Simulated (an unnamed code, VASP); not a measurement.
# GeCl2: VASP beside the unnamed code

```
Ge Cl
1.0
     0.00000    3.16032    3.16032
     3.16032    0.00000    3.16032
     3.16032    3.16032    0.00000
Ge Cl
1 2
Direct
  0.00000 0.00000 0.00000
  0.25000 0.25000 0.25000
  0.75000 0.75000 0.75000
```

Change from the starting cell: species swapped into the PrO2 type (Fm-3m, No. 225).

Alike in both runs: task relaxation of cell and atoms; functional PBE; k mesh 6 × 6 × 6; occupations gaussian, width 0.1 eV; no spin polarisation.

|  | VASP | unnamed code |
| --- | --- | --- |
| version | VASP 6.6.1 | unnamed code |
| potentials or method | VASP PAW PBE potentials, release 64 (Ge_d, Cl) | scalar-relativistic, plane waves, PAW |
| plane-wave cutoff (eV) | 600 | 420 |
| valence electrons in the cell | 28 | 28 |

|  | VASP | unnamed code | unnamed code less VASP |
| --- | --- | --- | --- |
| gap on the k mesh at the Fermi level, each at its own relaxed structure (eV) | 2.67 | 2.68 | +0.005 |
| relaxed volume (Å³/atom) | 24.15 | 24.27 | +0.123 |
| relaxed length of the cell vector where the two differ most in proportion (Å) | 4.679 | 4.687 | +0.0079 |

Time and hardware:

- unnamed code: 1.8 s of wall time on 1 thread of an AMD EPYC 9R45 (Zen 5), started by `dft run input.yaml --threads 1 --pin off --max-ram 2048MiB --backend cpu --events-out ev --progress --plain --runs-dir out`.

Each run was timed once on a shared host, so it is rough. The unnamed code's time covers its whole relaxation, of 3 steps. The unnamed code was a development build.
